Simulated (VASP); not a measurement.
Here is a VASP 6.6.1 calculation.

The input INCAR:

```
PREC = Accurate ; ENCUT = 520
EDIFF = 1E-6 ; ISMEAR = -1
SIGMA = 0.05 ; LREAL = Auto
LASPH = True ; NELM = 60
ALGO = Normal ; ISIF = 2
LWAVE = False ; LCHARG = False
GGA = PE ; NBANDS = 84
```

File KPOINTS:

```
regular mesh
0
Gamma
  4 4 3
```

POSCAR

```
Ta3AsAu2O13
1.0
    5.3668456588     -0.0508270332      0.1362706376
   -2.0576223396      5.2860274427      0.0862925084
   -0.4852746980     -1.5421179274      7.3162724997
Ta As Au O
3 1 2 13
Direct
    0.3835285912      0.6074936965      0.5917869898
    0.4610569707      0.2593393534      0.2398936303
    0.7283261814      0.8359627646      0.0703730856
    0.9994837316      1.0145824152      0.6763132441
    0.0819462269      0.5330195175      0.1176330181
    0.5891540474      0.2434725179      0.7712298087
    0.0958535495      0.0365517365      0.2060070887
    1.0026318781      0.0343574141      0.8997270692
    0.0734627837      0.3153245332      0.6331475739
    0.2658317026      0.9258464644      0.6164398329
    0.4014112315      0.4692114315      0.0417042031
    0.8876113534      0.5647769288      0.8970713215
    0.5839940517      0.1254109035      1.0070045174
    0.5857616125      0.9861507771      0.2698156321
    0.2599458837      0.5186983841      0.3403562248
    0.7898094655      0.5959301294      0.2414839410
    0.7332802564      0.8458548221      0.5279494938
    0.5160007673      0.7260545975      0.8282882325
    0.5609197150      0.3619516126      0.5237850927
```

Potentials or basis: VASP PAW PBE potentials, release 64 (Ta_pv, As, Au, O).

Run with:

```bash
$ cat potpaw_PBE.64/Ta_pv/POTCAR potpaw_PBE.64/As/POTCAR potpaw_PBE.64/Au/POTCAR potpaw_PBE.64/O/POTCAR > POTCAR
$ mpirun -np 1 vasp_std > vasp.out
```

Q: Estimate the pressure.

A: 21.4 GPa.

Q: What does it give for the band gap on the k mesh?

A: 0.88 eV.

Q: Estimate the largest force.

A: 0.490 eV/Å.

Forces on the atoms (eV/Å):
```
Ta  -0.087  0.066 -0.077
Ta  -0.005  0.083  0.062
Ta   0.074 -0.011 -0.037
As   0.115 -0.029 -0.016
Au  -0.011  0.004 -0.022
Au  -0.004 -0.017 -0.079
O   -0.057 -0.059  0.003
O   -0.033 -0.063  0.485
O   -0.076  0.319 -0.047
O    0.254 -0.069 -0.068
O    0.036 -0.010 -0.038
O    0.013  0.053 -0.009
O    0.019 -0.024  0.016
O   -0.004 -0.047  0.079
O   -0.016 -0.003 -0.065
O   -0.012  0.015  0.034
O   -0.282 -0.169 -0.362
O    0.019  0.012  0.133
O    0.058 -0.052  0.009
```

Caveat: the cell stands under pressure; spin-orbit coupling is left out, which moves the levels of the heavy elements. A k mesh can miss the band edges.

Time and hardware: the PBE single point behind this (19 atoms in its input) needed 14 min (wall time) on one MPI rank of Intel Xeon Platinum 8375C (Ice Lake). The host was shared with other jobs, which can slow a run.
